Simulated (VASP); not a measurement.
Mg33S31 (a cell with a defect), 64 atoms in the cell. The cell holds a defect, 64 atoms: a = 10.364 Å, b = 10.364 Å, c = 10.364 Å, α = 90.00°, β = 90.00°, γ = 90.00°. 

```yaml
Program: VASP 6.6.1
Task: single point
Functional: PBEsol
Potentials_or_basis: VASP PAW PBE potentials, release 64 (S, Mg)
Cutoff: 520 eV
k_mesh: 1 × 1 × 1, shifted
Occupations: fermi-dirac, width 0.05 eV
Spin: no spin polarisation
Dipole_correction: no
Charge: -2
Further_INCAR_settings: LREAL = Auto; ALGO = Normal; EDIFF = 1e-06; NBANDS = 164; ISYM = 0; NELECT = 254.0
```

Potentials or basis: VASP PAW PBE potentials, release 64 (S, Mg).

The run is started by

```console
$ cat potpaw_PBE.64/S/POTCAR potpaw_PBE.64/Mg/POTCAR > POTCAR
$ mpirun -np 1 vasp_std > vasp.out
```

Hardware: 1 thread of Intel(R) Xeon(R) Platinum 8375C CPU @ 2.90GHz (Ice Lake), on a shared host.

Question: How long does it take, and how much memory?

Answer: Wall time 27 min on 1 thread of Intel(R) Xeon(R) Platinum 8375C CPU @ 2.90GHz (Ice Lake) (shared host), peak memory 1.2 GiB. Counts: scf iterations 15, k points 4.
